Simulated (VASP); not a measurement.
Here is a VASP 6.6.1 calculation.

File INCAR:

```
SYSTEM = HCl
PREC = Accurate ; ENCUT = 400
EDIFF = 1E-6 ; ISMEAR = -1
SIGMA = 0.02 ; LREAL = .FALSE.
LASPH = .TRUE. ; NELM = 120
ALGO = Normal ; ISIF = 2
LWAVE = .FALSE. ; LCHARG = .TRUE.
GGA = PE ; LELF = .TRUE.
LVHAR = .TRUE. ; NBANDS = 66
GGA_COMPAT = .FALSE.
```

Contents of KPOINTS:

```
regular mesh
0
G
  1 1 1
  0 0 0
```

The input POSCAR:

```
HCl
1.0
    9.2661270000      0.0000000000      0.0000000000
    0.0000000000      9.2661270000      0.0000000000
    0.0000000000      0.0000000000      9.2661270000
Cl H
12 12
Direct
   -0.0834652925      0.7066058991      0.0762994075
    0.1581674846      0.6423179825      0.7800454278
    0.4416408279      0.6244572301      0.0311456987
    0.4452561464      0.9480336283      0.5795733212
    0.1244424990      0.3213856231      0.1162621665
    0.5145191729      0.1562680935      1.0787570686
    0.9289749644      0.9413533831      0.4679732967
    0.6920906653      0.6035099670      0.5407437217
    0.2211279858      0.8952283948      0.0795909661
    0.1997598349      0.6284071004      0.3711475140
    0.8734177721      1.0290275538      0.8564527553
    0.9963925597      0.3710395940      0.5705835890
   -0.0056873816      0.6196547921      0.0051909498
    0.1255324905      0.5701734932      0.6719204259
    0.3840979084      0.5012234346      0.0264619727
    0.3831482128      0.8268934799      0.5336210048
    0.0922391847      0.2053392966      0.0480999235
    0.6095750684      0.1105208249      0.9789311111
    0.9977199751      0.8837672957      0.3604742305
    0.7712175756      0.7073829228      0.4945971494
    0.3341417617      0.9482926362      0.0192205438
    0.3129678667      0.6648192929      0.2937796989
    0.8916346603      0.9250143021      0.9487027320
    0.8881380538      0.4563719017      0.5710368528
```

Potentials or basis: VASP PAW PBE potentials, release 64 (Cl, H).

Launch:

```console
$ cat potpaw_PBE.64/Cl/POTCAR potpaw_PBE.64/H/POTCAR > POTCAR
$ mpirun -np 1 vasp_gam > vasp.out
```

**Question.** Estimate the largest force.

**Answer.** 1.852 eV/Å.

**Question.** Predict the pressure.

**Answer.** 0.2 GPa.

Stress tensor (GPa, compression positive):
```
 0.18 -0.06  0.22
-0.06  0.42  0.10
 0.22  0.10  0.15
```

Caveat: the k points lie up to 0.68 Å⁻¹ apart.

The PBE single point behind this (24 atoms in its input) needed 67 s of wall time on one MPI rank of Intel Xeon 8481C. The host was shared with other jobs, which can slow a run.
